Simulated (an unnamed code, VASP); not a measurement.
**Two plane-wave programs on La**

```
La
1.0
     3.78717    0.00000    0.00000
    -1.89358    3.27978    0.00000
     0.00000    0.00000   12.06209
La
4
Direct
  0.00000 0.00000 0.00000
  0.00000 0.00000 0.50000
  0.33333 0.66667 0.75000
  0.66667 0.33333 0.25000
```

Alike in both runs: task single point; functional r2SCAN; k mesh 10 × 10 × 3; occupations fermi-dirac, width 0.3 eV; no spin polarisation.

|  | VASP | unnamed code |
| --- | --- | --- |
| version | VASP 6.6.1 | unnamed code |
| potentials or method | VASP PAW PBE potentials, release 64 (La) | plane waves (500 eV) with PAW, scalar-relativistic |
| plane-wave cutoff (eV) | 520 | 500 |
| valence electrons in the cell | 44 | 44 |

```csv
,VASP,unnamed code,unnamed code less VASP
pressure (GPa),0.8,0.8,-0.02
"traceless stress, the component that is largest in VASP (GPa)",0.24,0.24,-0.001
```

VASP's potentials were made for PBE, not for r2SCAN.

Spin-orbit coupling is off throughout.

Time and hardware:

- unnamed code: 9.7 s of wall time on 2 threads of an Intel Xeon Platinum 8488C (Sapphire Rapids), started by `dft run input.yaml --threads 2 --pin off --max-ram 5120MiB --backend cpu --events-out ev --progress --plain --runs-dir out`.

Each time is that of a single run on a host shared with other jobs, which can slow it. A run may also have computed things that aren't shown. The unnamed code was a development build. These times show the scale of the cost.
